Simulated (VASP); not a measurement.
# PbSe (P6_3/mmc) in VASP: a series of runs

PbSe is run at these levels: HSE06; tasks: single point.

Everything below comes from runs of VASP 6.6.1. Logs are shortened: lines on timing, memory, paths and dates and some standing lists are left out, and cuts for length are marked.

**1. The cell of the first run**

It takes space group P6_3/mmc (No. 194, hexagonal). The conventional cell has a = 5.174 Å, b = 5.174 Å, c = 6.213 Å, α = 90.00°, β = 90.00°, γ = 120.00°. Pb (site symmetry -6m2) has 5 Se at 2.99 to 3.11 Å within 3.9 Å. Se (site symmetry -6m2) has 5 Pb at 2.99 to 3.11 Å within 3.9 Å.

**2. Single point, HSE06**

Input file POSCAR:

```
PbSe
1.0
    5.1741302537      0.0000000000      0.0000000000
   -2.5870651268      4.4809282423      0.0000000000
    0.0000000000      0.0000000000      6.2132838629
Pb Se
2 2
Direct
    0.3333333333      0.6666666667      0.2500000000
    0.6666666667      0.3333333333      0.7500000000
    0.6666666667      0.3333333333      0.2500000000
    0.3333333333      0.6666666667      0.7500000000
```

Input file INCAR.step1:

```
  PREC = Accurate
  ENCUT = 520
  EDIFF = 1E-5
  ISMEAR = 0
  SIGMA = 0.01
  LREAL = F
  LASPH = T
  NELM = 100
  ALGO = Normal
  ISIF = 2
  LWAVE = T
  LCHARG = F
  GGA = PE
  NBANDS = 28
  KPAR = 4
```

Input file INCAR.step2:

```
  PREC = Accurate
  ENCUT = 520
  EDIFF = 1E-6
  ISMEAR = 0
  SIGMA = 0.01
  LREAL = F
  LASPH = T
  NELM = 100
  ALGO = Normal
  ISIF = 2
  LWAVE = F
  LCHARG = F
  GGA = PE
  LHFCALC = T
  HFSCREEN = 0.2079
  PRECFOCK = Normal
  ISTART = 1
  NBANDS = 28
  KPAR = 4
```

Input file KPOINTS:

```
Automatic mesh
0
Gamma
  6 6 2
  0 0 0.5
```

Potentials or basis: VASP PAW PBE potentials, release 64 (Pb_d, Se).

Command:

```
> cat potpaw_PBE.64/Pb_d/POTCAR potpaw_PBE.64/Se/POTCAR > POTCAR
> cp INCAR.step1 INCAR
> mpirun -np 4 vasp_std > vasp.out
> cp INCAR.step2 INCAR
> mpirun -np 4 vasp_std > vasp.out
```

OUTCAR:

```text
PREC = Accurate
   ENCUT = 520
   EDIFF = 1E-6
   ISMEAR = 0
   LREAL = F
   LASPH = T
   NELM = 100
   ISIF = 2
   GGA = PE
   LHFCALC = T
   HFSCREEN = 0.2079
   PRECFOCK = Normal
   ISTART = 1

 ion  position               nearest neighbor table
   1  0.333  0.667  0.250-   3 2.99   3 2.99   3 2.99   4 3.11   4 3.11
   2  0.667  0.333  0.750-   4 2.99   4 2.99   4 2.99   3 3.11   3 3.11
   3  0.667  0.333  0.250-   1 2.99   1 2.99   1 2.99   2 3.11   2 3.11
   4  0.333  0.667  0.750-   2 2.99   2 2.99   2 2.99   1 3.11   1 3.11

  LATTYP: Found a hexagonal cell.
 ALAT       =     5.1741302537
 C/A-ratio  =     1.2008363837

  Lattice vectors:

 A1 = (   5.1741302537,   0.0000000000,   0.0000000000)
 A2 = (  -2.5870651268,   4.4809282423,   0.0000000000)
 A3 = (   0.0000000000,   0.0000000000,   6.2132838629)

Analysis of symmetry for initial positions (statically):
=====================================================================
 Subroutine PRICEL returns:
 Original cell was already a primitive cell.

 Routine SETGRP: Setting up the symmetry group for a
 hexagonal supercell.

 Subroutine GETGRP returns: Found 24 space group operations
 (whereof 12 operations were pure point group operations)
 out of a pool of 24 trial point group operations.

The static configuration has the point symmetry D_3d.
 The point group associated with its full space group is D_6h.

Analysis of symmetry for dynamics (positions and initial velocities):
=====================================================================
 Subroutine PRICEL returns:
 Original cell was already a primitive cell.

 Routine SETGRP: Setting up the symmetry group for a
 hexagonal supercell.

 Subroutine GETGRP returns: Found 24 space group operations
 (whereof 12 operations were pure point group operations)
 out of a pool of 24 trial point group operations.

The dynamic configuration has the point symmetry D_3d.
 The point group associated with its full space group is D_6h.

 Subroutine INISYM returns: Found 24 space group operations
 (whereof 12 operations are pure point group operations),
 and found     1 'primitive' translations

----------------------------------------------------------------------------------------

                                     Primitive cell

  volume of cell :     144.0544

  direct lattice vectors                    reciprocal lattice vectors
     5.174130254  0.000000000  0.000000000     0.193269197  0.111584023  0.000000000
    -2.587065127  4.480928242  0.000000000     0.000000000  0.223168046  0.000000000
     0.000000000  0.000000000  6.213283863     0.000000000  0.000000000  0.160945487

  length of vectors
     5.174130254  5.174130254  6.213283863     0.223168046  0.223168046  0.160945487

  position of ions in fractional coordinates (direct lattice)
     0.333333333  0.666666667  0.250000000
     0.666666667  0.333333333  0.750000000
     0.666666667  0.333333333  0.250000000
     0.333333333  0.666666667  0.750000000

  ion indices of the primitive-cell ions
   primitive index   ion index
                 1           1
                 2           2
                 3           3
                 4           4

----------------------------------------------------------------------------------------

 KPOINTS: Automatic mesh

Automatic generation of k-mesh.
 Grid dimensions read from file:
 generate k-points for:    6    6    2

 Generating k-lattice:

  Cartesian coordinates                     Fractional coordinates (reciprocal lattice)
     0.032211533  0.018597337  0.000000000     0.166666667 -0.000000000  0.000000000
     0.000000000  0.037194674  0.000000000     0.000000000  0.166666667  0.000000000
     0.000000000  0.000000000  0.080472744     0.000000000  0.000000000  0.500000000

  Length of vectors
     0.037194674  0.037194674  0.080472744

  Shift w.r.t. Gamma in fractional coordinates (k-lattice)
     0.000000000  0.000000000  0.500000000

 Subroutine IBZKPT returns following result:
 ===========================================

 Found      7 irreducible k-points:

 Following reciprocal coordinates:
            Coordinates               Weight
  0.000000  0.000000  0.250000      2.000000
  0.166667 -0.000000  0.250000     12.000000
  0.333333  0.000000  0.250000     12.000000
  0.500000  0.000000  0.250000      6.000000
  0.166667  0.166667  0.250000     12.000000
  0.333333  0.166667  0.250000     24.000000
  0.333333  0.333333  0.250000      4.000000
   k-points           NKPTS =      7   k-points in BZ     NKDIM =     72   number of bands    NBANDS=     28
   number of dos      NEDOS =    301   number of ions     NIONS =      4
   total plane-waves  NPLWV =  76800
   dimension x,y,z NGX =    40 NGY =   40 NGZ =   48
   dimension x,y,z NGXF=    80 NGYF=   80 NGZF=   96
   ions per type =               2   2
   NGX,Y,Z   is equivalent  to a cutoff of  12.85, 12.85, 12.84 a.u.
   NGXF,Y,Z  is equivalent  to a cutoff of  25.70, 25.70, 25.69 a.u.
 SYSTEM =  unknown system
   PREC   = accura    normal or accurate (medium, high low for compatibility)
   ISTART =      1    job   : 0-new  1-cont  2-samecut
   ICHARG =      0    charge: 1-file 2-atom 10-const
   ISPIN  =      1    spin polarized calculation?
   LNONCOLLINEAR =      F non collinear calculations
   LSORBIT =      F    spin-orbit coupling
   LASPH  =      T    aspherical Exc in radial PAW
   ENCUT  =  520.0 eV  38.22 Ry    6.18 a.u.   9.62  9.62 11.55*2*pi/ulx,y,z
   NELM   =    100;   NELMIN=  2; NELMDL=  0     # of ELM steps
   EDIFF  = 0.1E-05   stopping-criterion for ELM
   LREAL  =      F    real-space projection
   EDIFFG = 0.1E-04   stopping-criterion for IOM
   NSW    =      0    number of steps for IOM
   IBRION =     -1    ionic relax: 0-MD 1-quasi-New 2-CG
   NFREE  =      0    steps in history (QN), initial steepest desc. (CG)
   ISIF   =      2    stress and relaxation
   ISYM   =      3    0-nonsym 1-usesym 2-fastsym
   POTIM  = 0.5000    time-step for ionic-motion
   TEBEG  =    0.0;   TEEND  =   0.0 temperature during run
   PSTRESS=    0.0 pullay stress
   NELECT =      40.0000    total number of electrons
   NUPDOWN=      -1.0000    fix difference up-down
   EMIN   =  10.00;   EMAX   =-10.00  energy-range for DOS
   EFERMI =   0.00;   METHOD = LEGACY
   ISMEAR =     0;   SIGMA  =   0.01  broadening in eV -4-tet -1-fermi 0-gaus
   EFERMI_NEDOS =   21; number of points for ismear=-14 and -15
   IALGO  =     38    algorithm
   IMIX   =      1    mixing-type and parameters
     AMIX     =   0.40;   BMIX     =  1.00
     AMIX_MAG =   1.60;   BMIX_MAG =  1.00
  volume/ion in A,a.u.               =      36.01       243.03
  Fermi-wavevector in a.u.,A,eV,Ry     =   1.068036  2.018296 15.520184  1.140701
  Thomas-Fermi vector in A             =   2.203672
   LORBIT       =      0    0 simple, 1 ext, 2 COOP (PROOUT), +10 PAW based schemes
   GGA     = PE    functional components
   LHFCALC =     T    Hartree Fock is set to
   PRECFOCK=normal    Normal, Fast or Accurate (Low or Medium for compatibility)
   ENCUT4O =  -1.0   cutoff for four orbital integrals eV
   NKREDX  =     1    reduce k-point grid by
   NKREDY  =     1    reduce k-point grid by
   NKREDZ  =     1    reduce k-point grid by
   AEXX    =    0.2500 exact exchange contribution
   HFSCREEN=    0.2079 screening length (either q_TF or 0.3 A-1)
   HFSCREENC=   0.2079 screening length for correlation (either q_TF or 0.3 A-1)
   ENCUTFOCK=  -1.0 apply spherical cutoff to Coloumb kernel
   IVDW    =     0    specifies the selected vdW correction
   LEPSILON=     F    determine dielectric tensor
   LRPA    =     F    only Hartree local field effects (RPA)
 non-spin polarized calculation
 Gauss-broadening in eV      SIGMA  =   0.01
  energy-cutoff  :      520.00
  volume of cell :      144.05
 maximum number of plane-waves:      3905
 NGX is ok and might be reduce to    40

 number of electron      39.9999997 magnetization

 Free energy of the ion-electron system (eV)
  ---------------------------------------------------
  ext. energy  EPLUGINS =         0.00000000
  ---------------------------------------------------
  free energy    TOTEN  =       -19.46977276 eV

  energy without entropy =      -19.46977276  energy(sigma->0) =      -19.46977276

 E-fermi :   2.4197     XC(G=0):  -6.8831

 val. band max:        2.3338468597   @ k =   0.3333   0.3333   0.2500
 cond. band min:       4.7785912846   @ k =   0.1667   0.1667   0.2500
 fundamental gap:      2.4447444249
 Fermi energy:         2.4196554390

 k-point     1 :       0.0000    0.0000    0.2500
  band No.  band energies     occupation
      1     -15.7895      2.00000
      2     -15.7581      2.00000
      3     -15.7581      2.00000
      4     -15.7576      2.00000
      5     -15.7576      2.00000
      6     -15.7141      2.00000
[... 20 lines left out ...]
     27       8.3475      0.00000
     28      10.5447      0.00000

 k-point     2 :       0.1667   -0.0000    0.2500
  band No.  band energies     occupation
      1     -15.7944      2.00000
      2     -15.7618      2.00000
      3     -15.7564      2.00000
      4     -15.7534      2.00000
      5     -15.7477      2.00000
      6     -15.7171      2.00000
[... 20 lines left out ...]
     27       9.2252      0.00000
     28      10.2829      0.00000

 k-point     3 :       0.3333    0.0000    0.2500
  band No.  band energies     occupation
      1     -15.7991      2.00000
      2     -15.7703      2.00000
      3     -15.7512      2.00000
      4     -15.7464      2.00000
      5     -15.7320      2.00000
      6     -15.7205      2.00000
[... 20 lines left out ...]
     27       9.7639      0.00000
     28       9.9296      0.00000

 k-point     4 :       0.5000    0.0000    0.2500
  band No.  band energies     occupation
      1     -15.7997      2.00000
      2     -15.7756      2.00000
      3     -15.7483      2.00000
      4     -15.7431      2.00000
      5     -15.7240      2.00000
      6     -15.7219      2.00000
[... 20 lines left out ...]
     27       9.4602      0.00000
     28       9.7597      0.00000

 k-point     5 :       0.1667    0.1667    0.2500
  band No.  band energies     occupation
      1     -15.7976      2.00000
      2     -15.7688      2.00000
      3     -15.7521      2.00000
      4     -15.7486      2.00000
      5     -15.7358      2.00000
      6     -15.7196      2.00000
[... 20 lines left out ...]
     27       9.4775      0.00000
     28      10.2174      0.00000

 k-point     6 :       0.3333    0.1667    0.2500
  band No.  band energies     occupation
      1     -15.7967      2.00000
      2     -15.7775      2.00000
      3     -15.7493      2.00000
      4     -15.7428      2.00000
      5     -15.7249      2.00000
      6     -15.7211      2.00000
[... 20 lines left out ...]
     27       9.1466      0.00000
     28       9.8198      0.00000

 k-point     7 :       0.3333    0.3333    0.2500
  band No.  band energies     occupation
      1     -15.7878      2.00000
      2     -15.7878      2.00000
      3     -15.7492      2.00000
      4     -15.7405      2.00000
      5     -15.7214      2.00000
      6     -15.7214      2.00000
[... 20 lines left out ...]
     27       9.3700      0.00000
     28       9.9328      0.00000

------------------------ aborting loop because EDIFF is reached ----------------------------------------

  FORCE on cell =-STRESS in cart. coord.  units (eV):
  Direction    XX          YY          ZZ          XY          YZ          ZX
  --------------------------------------------------------------------------------------
  -------------------------------------------------------------------------------------
  Total        0.6637288      0.6637288     -3.6082338      0.0000000      0.0000000     -0.0000000
  in kB        7.3820112      7.3820112    -40.1308828      0.0000000      0.0000000     -0.0000000
  external PRESSURE =      -8.4556201 kB  Pullay stress =       0.0000000 kB

 VOLUME and BASIS-vectors are now :
 -----------------------------------------------------------------------------
  energy-cutoff  :      520.00
  volume of cell :      144.05
      direct lattice vectors                 reciprocal lattice vectors
     5.174130254  0.000000000  0.000000000     0.193269197  0.111584023  0.000000000
    -2.587065127  4.480928242  0.000000000     0.000000000  0.223168046  0.000000000
     0.000000000  0.000000000  6.213283863     0.000000000  0.000000000  0.160945487

 POSITION                                       TOTAL-FORCE (eV/Angst)
 -----------------------------------------------------------------------------------
     -0.00000      2.98729      1.55332         0.000000      0.000000      0.000000
      2.58707      1.49364      4.65996         0.000000      0.000000      0.000000
      2.58707      1.49364      1.55332         0.000000      0.000000     -0.000000
     -0.00000      2.98729      4.65996        -0.000000      0.000000      0.000000
 -----------------------------------------------------------------------------------
    total drift:                                0.000000      0.000000      0.000000

  FREE ENERGIE OF THE ION-ELECTRON SYSTEM (eV)
  ---------------------------------------------------
  free  energy   TOTEN  =       -19.4697727616 eV

  energy  without entropy=      -19.4697727616  energy(sigma->0) =      -19.46977276
```

Wall time 23 min (4 MPI ranks of Intel Xeon Platinum 8259CL at 2.50GHz (Skylake/Cascade Lake), shared host); peak memory 0.4 GiB.

What came out:

- Free energy: -19.4698 eV
- Pressure: -0.8 GPa
- Band gap on the k mesh: 2.44 eV (least direct gap 3.04 eV)

Stress tensor (GPa, compression positive):
```
 0.74  0.00  0.00
 0.00  0.74  0.00
 0.00  0.00 -4.01
```

Levels at points of the mesh, in eV from the valence-band top:
```
           k point  band 18  band 19  band 20  band 21  band 22  band 23
(0.00, 0.00, 0.25)    -1.77    -1.77    -0.70     2.75     2.75     3.80
```

Caveat: the k points lie up to 0.51 Å⁻¹ apart; the PAW data sets were made with another functional, which shifts forces and pressure a little; spin-orbit coupling is left out, which moves the levels of the heavy elements; a shifted mesh leaves out Γ, where band edges can lie. A k mesh can miss the band edges.

**3. Single point, HSE06**

POSCAR is that of step 2.

Input file INCAR.step1:

```
PREC = Accurate ; ENCUT = 520
EDIFF = 1E-5 ; ISMEAR = 0
SIGMA = 0.01 ; LREAL = F
LASPH = T ; NELM = 100
ALGO = Normal ; ISIF = 2
LWAVE = T ; GGA = PE
NBANDS = 28 ; KPAR = 4
```

Input file INCAR.step2:

```
PREC = Accurate ; ENCUT = 520
EDIFF = 1E-7 ; ISMEAR = 0
SIGMA = 0.01 ; LREAL = F
LASPH = T ; NELM = 100
ALGO = Normal ; ISIF = 2
LWAVE = F ; LCHARG = T
GGA = PE ; LHFCALC = T
HFSCREEN = 0.2079 ; PRECFOCK = Normal
LVHAR = T ; ISTART = 1
NBANDS = 28 ; KPAR = 4
```

Input file KPOINTS:

```
regular mesh
0
Gamma
  6 6 2
```

Potentials or basis: VASP PAW PBE potentials, release 64 (Pb_d, Se).

Command:

```
> cat potpaw_PBE.64/Pb_d/POTCAR potpaw_PBE.64/Se/POTCAR > POTCAR
> cp INCAR.step1 INCAR
> mpirun -np 4 vasp_std > vasp.out
> cp INCAR.step2 INCAR
> mpirun -np 4 vasp_std > vasp.out
```

Run time: 49 min. Hardware: 4 MPI ranks of Intel Xeon Platinum 8488C (Sapphire Rapids), shared host; peak memory 0.43 GiB.

Results (log left out):

* Free energy: -18.7358 eV
* Pressure: 0.6 GPa
* Band gap on the k mesh: 1.69 eV

Stress tensor (GPa, compression positive):
```
-0.70  0.00  0.00
 0.00 -0.70  0.00
 0.00  0.00  3.30
```

Levels at points of the mesh, in eV from the valence-band top:
```csv
k point,band 17,band 18,band 19,band 20,band 21,band 22,band 23,band 24
"(0.00, 0.00, 0.00)",-3.27,-1.96,-1.96,-1.93,2.25,2.25,3.81,3.81
"(0.50, 0.00, 0.00)",-3.06,-2.39,-2.23,-0.68,3.23,3.82,4.76,4.76
"(0.00, 0.00, 0.50)",-2.63,-2.63,-1.49,-1.49,2.65,2.65,2.65,2.65
"(0.50, 0.00, 0.50)",-1.93,-1.93,-0.75,-0.75,1.91,1.91,3.52,3.52
```

Caveat: the k points lie up to 0.51 Å⁻¹ apart; the PAW data sets were made with another functional, which shifts forces and pressure a little; spin-orbit coupling is left out, which moves the levels of the heavy elements.
